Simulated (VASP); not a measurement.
Runs of VASP 6.6.1 on Fe. The structure is that of space group P6_3/mmc (No. 194), or close to it. The cells are those of the table. 

```tsv
task	cell	k mesh	cutoff (eV)	k mesh for the DOS	occupations for the DOS	gap on the mesh (eV)	pressure (GPa)
relaxation of cell and atoms	relaxed from a = 2.458, b = 2.458, c = 3.893 Å, angles 90.0, 90.0, 120.0°, 2 atoms	18 × 18 × 12	600	-	-	none	0.0
single point	a = 2.510, b = 2.510, c = 3.963 Å, angles 90.0, 90.0, 120.0°, 2 atoms	21 × 21 × 12	520	-	-	none	-15.2
single point	a = 2.460, b = 2.460, c = 3.891 Å, angles 90.0, 90.0, 120.0°, 2 atoms	18 × 18 × 12	520	-	-	none	-0.7
single point	a = 2.383, b = 2.383, c = 3.775 Å, angles 90.0, 90.0, 120.0°, 2 atoms	21 × 21 × 12	520	-	-	none	32.9
single point	a = 2.435, b = 2.435, c = 3.853 Å, angles 90.0, 90.0, 120.0°, 2 atoms	21 × 21 × 12	520	-	-	none	8.7
single point	a = 2.486, b = 2.486, c = 3.926 Å, angles 90.0, 90.0, 120.0°, 2 atoms	21 × 21 × 12	520	-	-	none	(b)
single point	a = 2.542, b = 2.542, c = 4.008 Å, angles 90.0, 90.0, 120.0°, 2 atoms	21 × 21 × 12	520	-	-	none	-22.4
single point	a = 2.461, b = 2.461, c = 3.890 Å, angles 90.0, 90.0, 120.0°, 2 atoms	21 × 21 × 12	520	-	-	none	-0.7
single point	a = 2.356, b = 2.356, c = 3.735 Å, angles 90.0, 90.0, 120.0°, 2 atoms	21 × 21 × 12	520	-	-	none	48.5
single point	a = 2.409, b = 2.409, c = 3.814 Å, angles 90.0, 90.0, 120.0°, 2 atoms	21 × 21 × 12	520	-	-	none	(a)
relaxation of shape and atoms at fixed volume	relaxed from a = 2.356, b = 2.356, c = 3.733 Å, angles 90.0, 90.0, 120.0°, 2 atoms	21 × 21 × 12	600	-	-	none	48.5
```

Alike in all rows: level PBE; potentials or basis VASP PAW PBE potentials, release 64 (Fe); no spin polarisation; smearing gaussian 0.1 eV.

Problem. Estimate the missing entries.

Solution. (a) 19.8; (b) -8.4.

Caveats: the run has no spin polarisation; the relaxation stopped at its first step, so nothing moved (some runs).

A gap of «none» marks levels without a gap at the run's occupations.

Wall-clock times with 2 atoms in the input: PBE single point (9 runs), 37 to 75 s each; PBE cell relaxation (2 runs), 54 s to 3 min each. They ran on one MPI rank of Intel Xeon 6975P-C (Granite Rapids) or Intel Xeon Platinum 8259CL (Skylake/Cascade Lake). Launch command: `mpirun -np 1 vasp_std > vasp.out`. Each time covers all that its run computed. The hosts were shared with other jobs, which can slow a run.
